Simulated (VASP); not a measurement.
# Ni (Fm-3m) in VASP: notebook

Runs on Ni. Level: PBE. Tasks: single point, relaxation of cell and atoms.

Program: VASP 6.6.1. These are calculated values, not measurements. Logs are shortened: lines on timing, memory, paths and dates and some standing lists are left out, and cuts for length are marked.

**1. The cell of the first run**

Symmetry: Fm-3m, No. 225, cubic system. The conventional cell has a = 3.722 Å, b = 3.722 Å, c = 3.722 Å, α = 90.00°, β = 90.00°, γ = 90.00°. Within 3.5 Å of Ni (site symmetry m-3m) lie 12 Ni at 2.63 Å.

**2. Single point, PBE, collinear spin, ferromagnetic start**

The input, INCAR:

```
SYSTEM = Ni
ALGO = Normal
EDIFF = 1E-6
ENCUT = 520
GGA = PE
ISIF = 2
ISMEAR = 0
ISPIN = 2
LASPH = .True.
LCHARG = .True.
LELF = .True.
LMAXMIX = 4
LORBIT = 11
LREAL = .False.
LVHAR = .True.
LWAVE = .False.
MAGMOM = 2
NBANDS = 15
NELM = 150
PREC = Accurate
SIGMA = 0.1
```

The input, KPOINTS:

```
k-points
0
Gamma
  8 8 8
  0 0 0
```

The input, POSCAR:

```
Ni
1.0
    0.0000000000      1.8609933629      1.8609933629
    1.8609933629      0.0000000000      1.8609933629
    1.8609933629      1.8609933629      0.0000000000
Ni
1
Direct
    0.0000000000      0.0000000000      0.0000000000
```

Potentials or basis: VASP PAW PBE potentials, release 64 (Ni).

Started as:

```sh
cat potpaw_PBE.64/Ni/POTCAR > POTCAR
mpirun -np 1 vasp_std > vasp.out
```

OUTCAR:

```text
SYSTEM = Ni
   EDIFF = 1E-6
   ENCUT = 520
   GGA = PE
   ISIF = 2
   ISMEAR = 0
   ISPIN = 2
   LASPH = .True.
   LORBIT = 11
   LREAL = .False.
   NELM = 150
   PREC = Accurate

 ion  position               nearest neighbor table
   1  0.000  0.000  0.000-

  LATTYP: Found a face centered cubic cell.
 ALAT       =     3.7219867258

  Lattice vectors:

 A1 = (   0.0000000000,   1.8609933629,   1.8609933629)
 A2 = (   1.8609933629,   0.0000000000,   1.8609933629)
 A3 = (   1.8609933629,   1.8609933629,   0.0000000000)

Analysis of symmetry for initial positions (statically):
=====================================================================
 Subroutine PRICEL returns:
 Original cell was already a primitive cell.

 Routine SETGRP: Setting up the symmetry group for a
 face centered cubic supercell.

 Subroutine GETGRP returns: Found 48 space group operations
 (whereof 48 operations were pure point group operations)
 out of a pool of 48 trial point group operations.

The static configuration has the point symmetry O_h .

Analysis of symmetry for dynamics (positions and initial velocities):
=====================================================================
 Subroutine PRICEL returns:
 Original cell was already a primitive cell.

 Routine SETGRP: Setting up the symmetry group for a
 face centered cubic supercell.

 Subroutine GETGRP returns: Found 48 space group operations
 (whereof 48 operations were pure point group operations)
 out of a pool of 48 trial point group operations.

The dynamic configuration has the point symmetry O_h .

Analysis of structural, dynamic, and magnetic symmetry:
=====================================================================
 Subroutine PRICEL returns:
 Original cell was already a primitive cell.

 Routine SETGRP: Setting up the symmetry group for a
 face centered cubic supercell.

 Subroutine GETGRP returns: Found 48 space group operations
 (whereof 48 operations were pure point group operations)
 out of a pool of 48 trial point group operations.

The overall configuration has the point symmetry O_h .

 Subroutine INISYM returns: Found 48 space group operations
 (whereof 48 operations are pure point group operations),
 and found     1 'primitive' translations

----------------------------------------------------------------------------------------

                                     Primitive cell

  volume of cell :      12.8903

  direct lattice vectors                    reciprocal lattice vectors
     0.000000000  1.860993363  1.860993363    -0.268673715  0.268673715  0.268673715
     1.860993363  0.000000000  1.860993363     0.268673715 -0.268673715  0.268673715
     1.860993363  1.860993363  0.000000000     0.268673715  0.268673715 -0.268673715

  length of vectors
     2.631842053  2.631842053  2.631842053     0.465356525  0.465356525  0.465356525

  position of ions in fractional coordinates (direct lattice)
     0.000000000  0.000000000  0.000000000

  ion indices of the primitive-cell ions
   primitive index   ion index
                 1           1

----------------------------------------------------------------------------------------

 KPOINTS: k-points

Automatic generation of k-mesh.
 Grid dimensions read from file:
 generate k-points for:    8    8    8

 Generating k-lattice:

  Cartesian coordinates                     Fractional coordinates (reciprocal lattice)
    -0.033584214  0.033584214  0.033584214     0.125000000  0.000000000  0.000000000
     0.033584214 -0.033584214  0.033584214     0.000000000  0.125000000  0.000000000
     0.033584214  0.033584214 -0.033584214     0.000000000  0.000000000  0.125000000

  Length of vectors
     0.058169566  0.058169566  0.058169566

  Shift w.r.t. Gamma in fractional coordinates (k-lattice)
     0.000000000  0.000000000  0.000000000

 Subroutine IBZKPT returns following result:
 ===========================================

 Found     29 irreducible k-points:

 Following reciprocal coordinates:
            Coordinates               Weight
  0.000000  0.000000  0.000000      1.000000
  0.125000  0.000000  0.000000      8.000000
  0.250000  0.000000  0.000000      8.000000
  0.375000  0.000000  0.000000      8.000000
  0.500000  0.000000  0.000000      4.000000
  0.125000  0.125000  0.000000      6.000000
[... 16 lines left out ...]
  0.500000  0.250000  0.125000     48.000000
 -0.375000  0.250000  0.125000     24.000000
 [... further k-points ...]
   k-points           NKPTS =     29   k-points in BZ     NKDIM =     29   number of bands    NBANDS=     15
   number of dos      NEDOS =    301   number of ions     NIONS =      1
   total plane-waves  NPLWV =   8000
   dimension x,y,z NGX =    20 NGY =   20 NGZ =   20
   dimension x,y,z NGXF=    40 NGYF=   40 NGZF=   40
   ions per type =               1
   NGX,Y,Z   is equivalent  to a cutoff of  12.63, 12.63, 12.63 a.u.
   NGXF,Y,Z  is equivalent  to a cutoff of  25.27, 25.27, 25.27 a.u.
 SYSTEM =  Ni
   PREC   = accura    normal or accurate (medium, high low for compatibility)
   ISTART =      0    job   : 0-new  1-cont  2-samecut
   ICHARG =      2    charge: 1-file 2-atom 10-const
   ISPIN  =      2    spin polarized calculation?
   LNONCOLLINEAR =      F non collinear calculations
   LSORBIT =      F    spin-orbit coupling
   LASPH  =      T    aspherical Exc in radial PAW
   ENCUT  =  520.0 eV  38.22 Ry    6.18 a.u.   4.89  4.89  4.89*2*pi/ulx,y,z
   NELM   =    150;   NELMIN=  2; NELMDL= -5     # of ELM steps
   EDIFF  = 0.1E-05   stopping-criterion for ELM
   LREAL  =      F    real-space projection
   EDIFFG = 0.1E-04   stopping-criterion for IOM
   NSW    =      0    number of steps for IOM
   IBRION =     -1    ionic relax: 0-MD 1-quasi-New 2-CG
   NFREE  =      0    steps in history (QN), initial steepest desc. (CG)
   ISIF   =      2    stress and relaxation
   ISYM   =      2    0-nonsym 1-usesym 2-fastsym
   POTIM  = 0.5000    time-step for ionic-motion
   TEBEG  =    0.0;   TEEND  =   0.0 temperature during run
   PSTRESS=    0.0 pullay stress
   NELECT =      10.0000    total number of electrons
   NUPDOWN=      -1.0000    fix difference up-down
   EMIN   =  10.00;   EMAX   =-10.00  energy-range for DOS
   EFERMI =   0.00;   METHOD = LEGACY
   ISMEAR =     0;   SIGMA  =   0.10  broadening in eV -4-tet -1-fermi 0-gaus
   EFERMI_NEDOS =   21; number of points for ismear=-14 and -15
   IALGO  =     38    algorithm
   IMIX   =      4    mixing-type and parameters
     AMIX     =   0.40;   BMIX     =  1.00
     AMIX_MAG =   1.60;   BMIX_MAG =  1.00
  volume/ion in A,a.u.               =      12.89        86.99
  Fermi-wavevector in a.u.,A,eV,Ry     =   1.504250  2.842620 30.786827  2.262768
  Thomas-Fermi vector in A             =   2.615254
   LORBIT       =     11    0 simple, 1 ext, 2 COOP (PROOUT), +10 PAW based schemes
   GGA     = PE    functional components
   LHFCALC =     F    Hartree Fock is set to
   AEXX    =    0.0000 exact exchange contribution
   IVDW    =     0    specifies the selected vdW correction
   LEPSILON=     F    determine dielectric tensor
   LRPA    =     F    only Hartree local field effects (RPA)
 spin polarized calculation
 Gauss-broadening in eV      SIGMA  =   0.10
  energy-cutoff  :      520.00
  volume of cell :       12.89
 maximum number of plane-waves:       360
   NGX =  9   NGY =  9   NGZ =  9

 number of electron      10.0000009 magnetization       0.6915012

 Free energy of the ion-electron system (eV)
  ---------------------------------------------------
  ext. energy  EPLUGINS =         0.00000000
  ---------------------------------------------------
  free energy    TOTEN  =        -5.31470648 eV

  energy without entropy =       -5.30236694  energy(sigma->0) =       -5.30853671

 E-fermi :   7.2018     XC(G=0): -12.2862

 val. band max:        7.1996949242   @ k =   0.3750   0.1250   0.0000
 cond. band min:       7.2032293645   @ k =   0.5000   0.0000   0.0000
 fundamental gap:      0.0035344402
 Fermi energy:         7.2018125405

 spin component 1

 k-point     1 :       0.0000    0.0000    0.0000
  band No.  band energies     occupation
      1      -0.7092      1.00000
      2       5.0784      1.00000
      3       5.0784      1.00000
      4       5.0784      1.00000
      5       6.0217      1.00000
      6       6.0217      1.00000
      7      29.4561      0.00000
      8      32.0237      0.00000
      9      32.0237      0.00000
     10      32.0237      0.00000
     11      34.5814      0.00000
     12      34.5814      0.00000
     13      34.5814      0.00000
     14      37.8232      0.00000
     15      42.4668      0.00000

 k-point     2 :       0.1250    0.0000    0.0000
  band No.  band energies     occupation
      1      -0.1756      1.00000
      2       4.9739      1.00000
      3       5.1720      1.00000
      4       5.1720      1.00000
      5       5.9907      1.00000
      6       5.9907      1.00000
      7      25.9793      0.00000
      8      30.0703      0.00000
      9      30.9395      0.00000
     10      30.9395      0.00000
     11      36.1301      0.00000
     12      36.3097      0.00000
     13      36.3097      0.00000
     14      39.3731      0.00000
     15      39.3731      0.00000
[... 365 lines left out ...]
      3       4.8720      1.00000
      4       5.6998      1.00000
      5       6.2671      1.00000
      6       7.9774      0.00000
      7      15.7481      0.00000
      8      20.9190      0.00000
      9      23.6852      0.00000
     10      30.7495      0.00000
     11      34.1600      0.00000
     12      37.7328      0.00000
     13      41.0321      0.00000
     14      45.1293      0.00000
     15      47.7779      0.00000

 k-point    24 :      -0.3750    0.2500    0.1250
  band No.  band energies     occupation
      1       3.8753      1.00000
      2       4.6355      1.00000
      3       5.0502      1.00000
      4       5.6087      1.00000
      5       6.4284      1.00000
      6      10.1596      0.00000
      7      12.1907      0.00000
      8      21.6188      0.00000
      9      21.9608      0.00000
     10      30.4492      0.00000
     11      34.0925      0.00000
     12      41.1023      0.00000
     13      42.6887      0.00000
     14      43.2219      0.00000
     15      44.8896      0.00000

 [... further k-points ...]

 spin component 2

 k-point     1 :       0.0000    0.0000    0.0000
  band No.  band energies     occupation
      1      -0.7578      1.00000
      2       5.9121      1.00000
      3       5.9121      1.00000
      4       5.9121      1.00000
      5       6.6609      1.00000
      6       6.6609      1.00000
      7      29.2556      0.00000
      8      32.0213      0.00000
      9      32.0213      0.00000
     10      32.0213      0.00000
     11      34.6705      0.00000
     12      34.6705      0.00000
     13      34.6705      0.00000
     14      37.6628      0.00000
     15      42.6119      0.00000

 k-point     2 :       0.1250    0.0000    0.0000
  band No.  band energies     occupation
      1      -0.2230      1.00000
      2       5.7871      1.00000
      3       6.0062      1.00000
      4       6.0062      1.00000
      5       6.6318      1.00000
      6       6.6319      1.00000
      7      26.0124      0.00000
      8      29.9308      0.00000
      9      30.9939      0.00000
     10      30.9939      0.00000
     11      36.0389      0.00000
     12      36.3053      0.00000
     13      36.3053      0.00000
     14      39.5200      0.00000
     15      39.5200      0.00000
[... 365 lines left out ...]
      3       5.5425      1.00000
      4       6.3854      1.00000
      5       7.0869      0.94796
      6       8.5288      0.00000
      7      15.9286      0.00000
      8      21.0000      0.00000
      9      23.7473      0.00000
     10      30.7537      0.00000
     11      34.1603      0.00000
     12      37.7841      0.00000
     13      40.9800      0.00000
     14      45.1798      0.00000
     15      47.8941      0.00000

 k-point    24 :      -0.3750    0.2500    0.1250
  band No.  band energies     occupation
      1       4.4411      1.00000
      2       5.0976      1.00000
      3       5.7235      1.00000
      4       6.2813      1.00000
      5       7.2823      0.12759
      6      10.3906      0.00000
      7      12.5373      0.00000
      8      21.6658      0.00000
      9      22.0612      0.00000
     10      30.4358      0.00000
     11      34.1126      0.00000
     12      41.0381      0.00000
     13      42.7319      0.00000
     14      43.2774      0.00000
     15      44.9984      0.00000

 [... further k-points ...]
[... 5 lines left out ...]
  --------------------------------------------------------------------------------------
  -------------------------------------------------------------------------------------
  Total       -1.7321950     -1.7321950     -1.7321950      0.0000000     -0.0000000      0.0000000
  in kB     -215.2994327   -215.2994327   -215.2994327      0.0000000     -0.0000000      0.0000000
  external PRESSURE =    -215.2994327 kB  Pullay stress =       0.0000000 kB

 VOLUME and BASIS-vectors are now :
 -----------------------------------------------------------------------------
  energy-cutoff  :      520.00
  volume of cell :       12.89
      direct lattice vectors                 reciprocal lattice vectors
     0.000000000  1.860993363  1.860993363    -0.268673715  0.268673715  0.268673715
     1.860993363  0.000000000  1.860993363     0.268673715 -0.268673715  0.268673715
     1.860993363  1.860993363  0.000000000     0.268673715  0.268673715 -0.268673715

 POSITION                                       TOTAL-FORCE (eV/Angst)
 -----------------------------------------------------------------------------------
      0.00000      0.00000      0.00000         0.000000      0.000000      0.000000
 -----------------------------------------------------------------------------------
    total drift:                                0.000000      0.000000      0.000000

  FREE ENERGIE OF THE ION-ELECTRON SYSTEM (eV)
  ---------------------------------------------------
  free  energy   TOTEN  =        -5.3147064849 eV

  energy  without entropy=       -5.3023669377  energy(sigma->0) =       -5.30853671

 total charge

# of ion       s       p       d       tot
------------------------------------------
    1        0.433   0.368   8.256   9.057

 magnetization (x)

# of ion       s       p       d       tot
------------------------------------------
    1       -0.005  -0.024   0.749   0.720
```

Run time: 8.4 s. Hardware: 1 thread of Intel Xeon Platinum 8375C at 2.90GHz (Ice Lake), shared host; peak memory 0.13 GiB.

Results:

| Item | Value |
| --- | --- |
| Free energy | -5.3147 eV |
| Pressure | -21.5 GPa |
| Net moment | 0.69 μB per cell |
| Site moments | Ni +0.72 μB |
| Valence electrons inside the program's atomic spheres | Ni 9.06 |

Caveat: the k points lie up to 0.37 Å⁻¹ apart.

**3. Single point, PBE, collinear spin, ferromagnetic start**

This run uses another cell than the first one, of 10.88 Å³/atom, 0.844 times its volume.

The input, INCAR:

```
ALGO     = Normal         # electronic algorithm
EDIFF    = 1E-7           # SCF threshold, eV
ENCUT    = 520            # plane-wave cutoff, eV
GGA      = PE             # functional
ISIF     = 2              # what is computed and relaxed
ISMEAR   = 0              # smearing method
ISPIN    = 2              # spin polarisation
LASPH    = T              # aspherical terms in the spheres
LCHARG   = T              # write CHGCAR
LELF     = T              # ELF
LMAXMIX  = 4              # l up to which the mixer works
LORBIT   = 11             # projections on sites
LREAL    = F              # projectors in reciprocal space
LVHAR    = T            
LWAVE    = F              # write WAVECAR
MAGMOM   = 0.81           # initial moments
NBANDS   = 15             # bands
NELM     = 150            # most SCF steps
PREC     = Accurate       # precision mode
SIGMA    = 0.1            # smearing width, eV
```

The input, KPOINTS:

```
k-points
0
Gamma
  18 18 18
```

The input, POSCAR:

```
Ni
1.0
    0.0000000000      1.7588703510      1.7588703510
    1.7588703510      0.0000000000      1.7588703510
    1.7588703510      1.7588703510      0.0000000000
Ni
1
Direct
    0.0000000000      0.0000000000      0.0000000000
```

Potentials or basis: VASP PAW PBE potentials, release 64 (Ni).

Started as:

```sh
cat potpaw_PBE.64/Ni/POTCAR > POTCAR
mpirun -np 1 vasp_std > vasp.out
```

Wall time 36 s (1 thread of Intel Xeon Platinum 8375C at 2.90GHz (Ice Lake), shared host); peak memory 0.16 GiB.

Results (log left out):

| Quantity | Value |
| --- | --- |
| Free energy | -5.4760 eV |
| Pressure | 0.0 GPa |
| Net moment | 0.62 μB per cell |
| Site moments | Ni +0.63 μB |
| Valence electrons inside the program's atomic spheres | Ni 9.31 |

Levels at points of the mesh, in eV from the Fermi level:
Spin up:
```
           k point  band 1  band 2  band 3  band 4  band 5  band 6  band 7  band 8  band 9  band 10
(0.00, 0.00, 0.00)   -9.01   -2.43   -2.43   -2.43   -1.25   -1.25   23.72   27.58   27.58    27.58
(0.50, 0.00, 0.00)   -4.83   -2.41   -2.41   -0.60   -0.60   -0.29    5.66   22.21   24.67    24.67
(0.50, 0.50, 0.00)   -4.64   -4.19   -0.54   -0.47   -0.47    2.45    9.22   14.82   14.82    19.72
```
Spin down:
```csv
k point,band 2,band 3,band 4,band 5,band 6,band 7,band 8,band 9
"(0.00, 0.00, 0.00)",-1.68,-1.68,-1.68,-0.68,-0.68,23.56,27.56,27.56
"(0.50, 0.00, 0.00)",-1.80,-1.80,-0.35,0.15,0.15,6.08,22.07,24.75
"(0.50, 0.50, 0.00)",-3.58,0.06,0.38,0.38,2.41,9.46,14.83,14.83
```

**4. Relaxation of cell and atoms, PBE, collinear spin, ferromagnetic start**

This run uses another cell than the first one, of 10.90 Å³/atom, 0.846 times its volume.

The input, INCAR:

```
SYSTEM = Ni
  PREC = Accurate
  ENCUT = 600
  EDIFF = 1E-6
  ISMEAR = 0
  SIGMA = 0.1
  LREAL = .FALSE.
  LASPH = .TRUE.
  NELM = 150
  ALGO = Normal
  ISIF = 3
  LWAVE = .FALSE.
  LCHARG = .FALSE.
  ISPIN = 2
  MAGMOM = 0.81
  LORBIT = 11
  LMAXMIX = 4
  GGA = PE
  IBRION = 2
  NSW = 90
  EDIFFG = -0.025
```

The input, KPOINTS:

```
Automatic mesh
0
G
  18 18 18
  0 0 0
```

The input, POSCAR:

```
Ni
1.0
    0.0000000000      1.7598190340      1.7598190340
    1.7598190340      0.0000000000      1.7598190340
    1.7598190340      1.7598190340      0.0000000000
Ni
1
Direct
    0.0000000000      0.0000000000      0.0000000000
```

Started as:

```sh
cat potpaw_PBE.64/Ni/POTCAR > POTCAR
mpirun -np 1 vasp_std > vasp.out
```

Wall time 46 s (1 thread of Intel Xeon Platinum 8375C at 2.90GHz (Ice Lake), shared host); peak memory 0.17 GiB.

It converged, with:

```
Free energy                                           : -5.4757 eV
Relaxed volume                                        : 10.87 Å³/atom
Relaxed cell                                          : a = 2.487 Å, b = 2.487 Å, c = 2.487 Å, α = 60.00°, β = 60.00°, γ = 60.00°
Space group after relaxing (to 0.05 Å)                : Fm-3m (No. 225)
Energy gained by relaxing                             : 0.0 meV/atom
Ionic steps                                           : 3
Pressure after relaxing                               : 0.0 GPa
Net moment                                            : 0.62 μB per cell
Site moments                                          : Ni +0.63 μB
Valence electrons inside the program's atomic spheres : Ni 9.31
```

Final structure:
```cif
data_structure
_symmetry_space_group_name_H-M 'P 1'
_symmetry_Int_Tables_number 1
_cell_length_a 2.4868
_cell_length_b 2.4868
_cell_length_c 2.4868
_cell_angle_alpha 60.000
_cell_angle_beta 60.000
_cell_angle_gamma 60.000
_cell_volume 10.87
loop_
_atom_site_label
_atom_site_type_symbol
_atom_site_fract_x
_atom_site_fract_y
_atom_site_fract_z
_atom_site_occupancy
Ni1 Ni 0.00000 0.00000 0.00000 1
```

Levels at points of the mesh, in eV from the Fermi level:
Spin up:
```tsv
k point	band 1	band 2	band 3	band 4	band 5	band 6	band 7	band 8	band 9
(0.00, 0.00, 0.00)	-9.01	-2.43	-2.43	-2.43	-1.25	-1.25	23.73	27.59	27.59
(0.50, 0.00, 0.00)	-4.83	-2.41	-2.41	-0.60	-0.60	-0.29	5.67	22.22	24.68
(0.50, 0.50, 0.00)	-4.64	-4.19	-0.54	-0.47	-0.47	2.45	9.23	14.83	14.83
```
Spin down:
```
           k point  band 3  band 4  band 5  band 6  band 7  band 8
(0.00, 0.00, 0.00)   -1.69   -1.69   -0.68   -0.68   23.57   27.57
(0.50, 0.00, 0.00)   -1.80   -0.35    0.15    0.15    6.09   22.08
(0.50, 0.50, 0.00)    0.06    0.39    0.39    2.41    9.46   14.84
```

(Continued in part 2 of 2.)
